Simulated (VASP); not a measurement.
# GaMo59S119 (a cell with a defect) in VASP: single point with PBE

Aim: the single point of GaMo59S119 (a cell with a defect) with PBE.

Everything below comes from runs of VASP 6.6.1. Logs are shortened: lines on timing, memory, paths and dates and some standing lists are left out, and cuts for length are marked.

## (1) The cell of the first run

The cell holds a defect, 179 atoms: a = 15.612 Å, b = 16.224 Å, c = 12.083 Å, α = 90.00°, β = 90.00°, γ = 90.00°.

## (2) Single point, PBE

Input file INCAR:

```
ALGO = Normal
EDIFF = 1E-6
ENCUT = 400
GGA = PE
GGA_COMPAT = False
ISIF = 2
ISMEAR = -1
LASPH = True
LCHARG = True
LELF = True
LREAL = Auto
LUSENCCL = False
LVHAR = True
LWAVE = False
NBANDS = 872
NELECT = 1552.0
NELM = 120
PREC = Accurate
SIGMA = 0.01
```

Input file KPOINTS:

```
k-points
0
Gamma
  1 1 1
```

Input file POSCAR:

```
GaMo59S119
1.0
   15.6116446600      0.0000001400      0.0000000000
   -0.0000001500     16.2240970400      0.0000000000
    0.0000000000      0.0000000000     12.0827026900
Mo S Ga
59 119 1
Direct
   -0.0003093823      0.2222689492      0.2503665842
    0.0998103046      0.0558275129      0.2503664186
   -0.0003889394      0.1116126830      0.7503527342
    0.0995797737      0.2782486430      0.7503505824
    0.0012391445      0.5565374749      0.2503622805
    0.0989007944      0.3890685547      0.2503628598
[... 171 lines left out ...]
    0.9011520213      0.9454171678      0.1198100323
    0.6437534481      0.5314204475      0.2503068293
```

Potentials or basis: VASP PAW PBE potentials, release 64 (Mo_sv, S, Ga_d).

The run is started by

```bash
$ cat potpaw_PBE.64/Mo_sv/POTCAR potpaw_PBE.64/S/POTCAR potpaw_PBE.64/Ga_d/POTCAR > POTCAR
$ mpirun -np 1 vasp_gam > vasp.out
```

OUTCAR:

```text
EDIFF = 1E-6
   ENCUT = 400
   GGA = PE
   ISIF = 2
   ISMEAR = -1
   LASPH = True
   LREAL = Auto
   NELECT = 1552.0
   NELM = 120
   PREC = Accurate

 ion  position               nearest neighbor table
   1  1.000  0.222  0.250-  67 2.39  63 2.39  66 2.39  62 2.39 162 2.39 158 2.39  13 3.11  48 3.11
                            49 3.11   6 3.12  53 3.12   2 3.12
   2  0.100  0.056  0.250-  90 2.39  86 2.39  62 2.39  66 2.39  83 2.39  79 2.39   9 3.11  14 3.11
                            49 3.11  13 3.11  21 3.12   1 3.12
   3  1.000  0.112  0.750- 156 2.39 160 2.39  60 2.39  64 2.39  61 2.39  65 2.39  59 3.12   4 3.12
                            15 3.12  50 3.12  12 3.12  51 3.12
   4  0.100  0.278  0.750-  60 2.39  64 2.39  88 2.39  84 2.39  73 2.39  69 2.39  16 3.12   3 3.12
                            19 3.12   7 3.12  15 3.12  51 3.12
   5  0.001  0.557  0.250-  75 2.39  71 2.39 170 2.39 166 2.39  70 2.40  74 2.40  52 3.03  17 3.07
                            10 3.11   6 3.12  57 3.13  53 3.14
   6  0.099  0.389  0.250-  98 2.38  94 2.38  74 2.39  70 2.39  67 2.39  63 2.39  53 3.10  18 3.11
                             5 3.12   1 3.12  13 3.12  17 3.13
   7  1.000  0.445  0.750-  72 2.39  68 2.39  73 2.39  69 2.39 164 2.39 168 2.39  51 3.12   4 3.12
                             8 3.12  55 3.12  19 3.12  54 3.12
   8  0.100  0.612  0.750-  77 2.39  81 2.39  68 2.39  72 2.39  96 2.39  92 2.39  19 3.12  23 3.12
                             7 3.12  11 3.12  20 3.12  55 3.12
   9  0.001  0.890  0.250-  83 2.39  79 2.39  78 2.39  82 2.39 174 2.39 178 2.39  57 3.10   2 3.11
[... 25 lines left out ...]
  22  0.302  0.722  0.250- 102 2.39 106 2.39 125 2.40 129 2.40  95 2.41  99 2.41  34 3.10  29 3.11
                            33 3.12  17 3.13  10 3.14  21 3.15
  23  0.200  0.778  0.750-  77 2.39  81 2.39 100 2.39 104 2.39 105 2.39 101 2.39  24 3.12   8 3.12
                            11 3.12  20 3.12  12 3.12  35 3.12
  24  0.300  0.945  0.750- 100 2.39 104 2.39  85 2.39  89 2.39 127 2.39 123 2.39  23 3.12  12 3.12
                            36 3.12  35 3.12  27 3.12  15 3.12
  25  0.398  0.221  0.250- 114 2.38 110 2.38 111 2.38 115 2.38  91 2.40  87 2.40  30 3.06  14 3.09
                            26 3.10  13 3.12  18 3.13  37 3.14
  26  0.499  0.056  0.250- 130 2.38 126 2.38 133 2.39 137 2.39 110 2.39 114 2.39  37 3.10  25 3.10
                            44 3.11  33 3.11  14 3.13  38 3.14
  27  0.400  0.112  0.750-  85 2.39  89 2.39 112 2.39 108 2.39 113 2.39 109 2.39  15 3.12  16 3.12
                            39 3.12  28 3.12  36 3.12  24 3.12
  28  0.500  0.278  0.750- 131 2.39 135 2.39 108 2.39 112 2.39 120 2.39 117 2.39  31 3.12  39 3.12
                            42 3.12  16 3.12  40 3.12  27 3.12
  29  0.391  0.550  0.250- 122 2.20  95 2.35  99 2.35 118 2.36 121 2.36  18 3.01  17 3.02  22 3.11
                            30 3.15  34 3.42
  30  0.496  0.385  0.250- 115 2.38 111 2.38 118 2.39 121 2.39 141 2.41 145 2.41  25 3.06  18 3.08
                            37 3.12  29 3.15  41 3.21
  31  0.400  0.445  0.750- 120 2.39 117 2.39  93 2.39  97 2.39 116 2.39 119 2.39  42 3.12  20 3.12
                            28 3.12  19 3.12  32 3.12  16 3.12
  32  0.500  0.612  0.750- 139 2.39 143 2.39 116 2.39 119 2.39 124 2.39 128 2.39  42 3.12  43 3.12
                            35 3.12  20 3.12  46 3.12  31 3.12
  33  0.397  0.891  0.250- 103 2.38 107 2.38 126 2.40 130 2.40 129 2.40 125 2.40  34 3.02  21 3.08
                            14 3.08  26 3.11  22 3.12  44 3.17
  34  0.500  0.733  0.250- 122 2.20 125 2.35 129 2.35 149 2.36 153 2.36  44 3.00  33 3.02  22 3.10
                            45 3.15  29 3.42
  35  0.400  0.778  0.750- 105 2.39 101 2.39 123 2.39 127 2.39 124 2.39 128 2.39  20 3.12  46 3.12
                            32 3.12  23 3.12  24 3.12  36 3.12
  36  0.500  0.945  0.750- 151 2.39 147 2.39 109 2.39 113 2.39 127 2.39 123 2.39  47 3.12  24 3.12
                            46 3.12  27 3.12  39 3.12  35 3.12
  37  0.599  0.221  0.250- 137 2.38 133 2.38 134 2.40 138 2.40 115 2.40 111 2.40  41 3.06  26 3.10
                            38 3.10  30 3.12  48 3.14  25 3.14
  38  0.700  0.056  0.250- 154 2.38 150 2.38 157 2.39 161 2.39 137 2.39 133 2.39  44 3.10  37 3.10
                            48 3.10  56 3.11  49 3.13  26 3.14
  39  0.600  0.112  0.750- 132 2.39 136 2.39 113 2.39 109 2.39 131 2.39 135 2.39  28 3.12  27 3.12
                            40 3.12  47 3.12  36 3.12  50 3.12
  40  0.700  0.278  0.750- 135 2.39 131 2.39 144 2.39 140 2.39 155 2.39 159 2.39  42 3.12  54 3.12
                            39 3.12  28 3.12  51 3.12  50 3.12
  41  0.701  0.382  0.250- 138 2.36 134 2.36 165 2.42 169 2.42 145 2.45 141 2.45 179 2.58  48 3.04
                            37 3.06  53 3.11  30 3.21  52 3.31
  42  0.599  0.445  0.750- 140 2.39 120 2.39 144 2.39 117 2.39 139 2.40 143 2.40  32 3.12  31 3.12
                            40 3.12  28 3.12  54 3.12  43 3.13
  43  0.700  0.612  0.750- 152 2.39 148 2.39 163 2.39 167 2.39 139 2.40 143 2.40  32 3.12  46 3.12
[... 150 lines left out ...]
 177  0.802  0.781  0.120-  45 2.38  56 2.38  57 2.40
 178  0.901  0.945  0.120-  56 2.38  49 2.39   9 2.39
 179  0.644  0.531  0.250- 122 2.19 145 2.34 141 2.34 146 2.34 142 2.34  41 2.58  52 2.59

  LATTYP: Found a simple orthorhombic cell.
 ALAT       =    12.0827026900
 B/A-ratio  =     1.2920656132
 C/A-ratio  =     1.3427539729

  Lattice vectors:

 A1 = (   0.0000000000,   0.0000000000,  12.0827026900)
 A2 = (  15.6116446600,   0.0000001400,   0.0000000000)
[... 44 lines left out ...]

  length of vectors
    15.611644660 16.224097040 12.082702690     0.064054750  0.061636712  0.082762940

  position of ions in fractional coordinates (direct lattice)
     0.999690618  0.222268949  0.250366584
     0.099810305  0.055827513  0.250366419
     0.999611061  0.111612683  0.750352734
     0.099579774  0.278248643  0.750350582
     0.001239144  0.556537475  0.250362280
     0.098900794  0.389068555  0.250362860
[... 104 lines left out ...]
     0.498173909  0.274854799  0.380586456
     0.399463616  0.222708046  0.880391356
   k-points           NKPTS =      1   k-points in BZ     NKDIM =      1   number of bands    NBANDS=    872
   number of dos      NEDOS =    301   number of ions     NIONS =    179
   total plane-waves  NPLWV = 933120
   dimension x,y,z NGX =   108 NGY =  108 NGZ =   80
   dimension x,y,z NGXF=   216 NGYF=  216 NGZF=  160
   ions per type =              59 119   1
   NGX,Y,Z   is equivalent  to a cutoff of  11.50, 11.07, 11.01 a.u.
   NGXF,Y,Z  is equivalent  to a cutoff of  23.00, 22.13, 22.01 a.u.
 SYSTEM =  unknown system
   PREC   = accura    normal or accurate (medium, high low for compatibility)
   ISTART =      0    job   : 0-new  1-cont  2-samecut
   ICHARG =      2    charge: 1-file 2-atom 10-const
   ISPIN  =      1    spin polarized calculation?
   LNONCOLLINEAR =      F non collinear calculations
   LSORBIT =      F    spin-orbit coupling
   LASPH  =      T    aspherical Exc in radial PAW
   ENCUT  =  400.0 eV  29.40 Ry    5.42 a.u.  25.46 26.46 19.70*2*pi/ulx,y,z
   NELM   =    120;   NELMIN=  2; NELMDL= -5     # of ELM steps
   EDIFF  = 0.1E-05   stopping-criterion for ELM
   LREAL  =      T    real-space projection
   EDIFFG = 0.1E-04   stopping-criterion for IOM
   NSW    =      0    number of steps for IOM
   IBRION =     -1    ionic relax: 0-MD 1-quasi-New 2-CG
   NFREE  =      0    steps in history (QN), initial steepest desc. (CG)
   ISIF   =      2    stress and relaxation
   ISYM   =      2    0-nonsym 1-usesym 2-fastsym
   POTIM  = 0.5000    time-step for ionic-motion
   TEBEG  =    0.0;   TEEND  =   0.0 temperature during run
   PSTRESS=    0.0 pullay stress
   NELECT =    1552.0000    total number of electrons
   NUPDOWN=      -1.0000    fix difference up-down
   EMIN   =  10.00;   EMAX   =-10.00  energy-range for DOS
   EFERMI =   0.00;   METHOD = LEGACY
   ISMEAR =    -1;   SIGMA  =   0.01  broadening in eV -4-tet -1-fermi 0-gaus
   EFERMI_NEDOS =   21; number of points for ismear=-14 and -15
   IALGO  =     38    algorithm
   IMIX   =      4    mixing-type and parameters
     AMIX     =   0.40;   BMIX     =  1.00
     AMIX_MAG =   1.60;   BMIX_MAG =  1.00
  volume/ion in A,a.u.               =      17.10       115.38
  Fermi-wavevector in a.u.,A,eV,Ry     =   1.305512  2.467061 23.189259  1.704362
  Thomas-Fermi vector in A             =   2.436376
   LORBIT       =      0    0 simple, 1 ext, 2 COOP (PROOUT), +10 PAW based schemes
   GGA     = PE    functional components
   LHFCALC =     F    Hartree Fock is set to
   AEXX    =    0.0000 exact exchange contribution
   IVDW    =     0    specifies the selected vdW correction
   LEPSILON=     F    determine dielectric tensor
   LRPA    =     F    only Hartree local field effects (RPA)
 non-spin polarized calculation
  energy-cutoff  :      400.00
  volume of cell :     3060.37
 maximum number of plane-waves:     27791
 NGX is ok and might be reduce to   108
   NGX = 51   NGY = 53   NGZ = 39

 number of electron    1552.0000402 magnetization

 Free energy of the ion-electron system (eV)
  ---------------------------------------------------
  ext. energy  EPLUGINS =         0.00000000
  ---------------------------------------------------
  free energy    TOTEN  =     -1292.27462599 eV

  energy without entropy =    -1292.26370992  energy(sigma->0) =    -1292.26916795

 E-fermi :   8.0030     XC(G=0): -11.0551

 val. band max:        7.9782919101   @ k =   0.0000   0.0000   0.0000
 cond. band min:       8.0277963558   @ k =   0.0000   0.0000   0.0000
 fundamental gap:      0.0495044457
 Fermi energy:         8.0030441329

 k-point     1 :       0.0000    0.0000    0.0000
  band No.  band energies     occupation
      1     -53.4817      2.00000
      2     -53.4696      2.00000
      3     -53.4687      2.00000
      4     -53.4679      2.00000
      5     -53.4667      2.00000
      6     -53.4577      2.00000
[... 780 lines left out ...]
    787       9.1375      0.00000
    788       9.1697      0.00000
 [bands above 788 left out]

------------------------ aborting loop because EDIFF is reached ----------------------------------------

  FORCE on cell =-STRESS in cart. coord.  units (eV):
  Direction    XX          YY          ZZ          XY          YZ          ZX
  --------------------------------------------------------------------------------------
  -------------------------------------------------------------------------------------
  Total      132.8287689    135.6931603     70.2415767      2.3253718      0.0010324     -0.0011583
  in kB       69.5391612     71.0387413     36.7732109      1.2173899      0.0005405     -0.0006064
  external PRESSURE =      59.1170378 kB  Pullay stress =       0.0000000 kB

 VOLUME and BASIS-vectors are now :
 -----------------------------------------------------------------------------
  energy-cutoff  :      400.00
  volume of cell :     3060.37
      direct lattice vectors                 reciprocal lattice vectors
    15.611644660  0.000000140  0.000000000     0.064054750  0.000000001 -0.000000000
    -0.000000150 16.224097040  0.000000000    -0.000000001  0.061636712  0.000000000
     0.000000000  0.000000000 12.082702690     0.000000000 -0.000000000  0.082762940

 POSITION                                       TOTAL-FORCE (eV/Angst)
 -----------------------------------------------------------------------------------
     15.60681      3.60611      3.02511        -0.001309      0.000850      0.000081
      1.55820      0.90575      3.02510         0.000307      0.000310      0.000063
     15.60557      1.81082      9.06629         0.000258     -0.000169     -0.000183
      1.55460      4.51433      9.06626         0.000669      0.000560      0.000184
      0.01935      9.02932      3.02505        -0.001782     -0.001528     -0.000226
      1.54400      6.31229      3.02506        -0.000122      0.001061      0.000254
[... 171 lines left out ...]
     14.06846     15.33854      1.44763         0.000995      0.000293      0.011837
     10.05005      8.62182      3.02438        -0.024808      0.015487     -0.000396
 -----------------------------------------------------------------------------------
    total drift:                                0.003023     -0.014816     -0.005374

  FREE ENERGIE OF THE ION-ELECTRON SYSTEM (eV)
  ---------------------------------------------------
  free  energy   TOTEN  =     -1292.2746259877 eV

  energy  without entropy=    -1292.2637099165  energy(sigma->0) =    -1292.26916795
```

Run time: 6.1 min. Hardware: 1 × NVIDIA H100 80GB with 1 thread of AMD EPYC 7R13 (Zen 3), shared host; peak memory 2.5 GiB.

What came out:

| Property | Result |
| --- | --- |
| Free energy | -1292.2746 eV |
| Largest force | 0.029 eV/Å |

Levels at points of the mesh, in eV from the Fermi level:
```tsv
k point	band 773	band 774	band 775	band 776	band 777	band 778	band 779	band 780
(0.00, 0.00, 0.00)	-0.67	-0.43	-0.37	-0.02	0.02	0.25	0.86	0.86
```

Caveat: the k points lie up to 0.52 Å⁻¹ apart; the cell carries a net charge on a neutralising background, which shifts energy and pressure; the cell is charged against a uniform background, so pressure and absolute levels hang on convention.
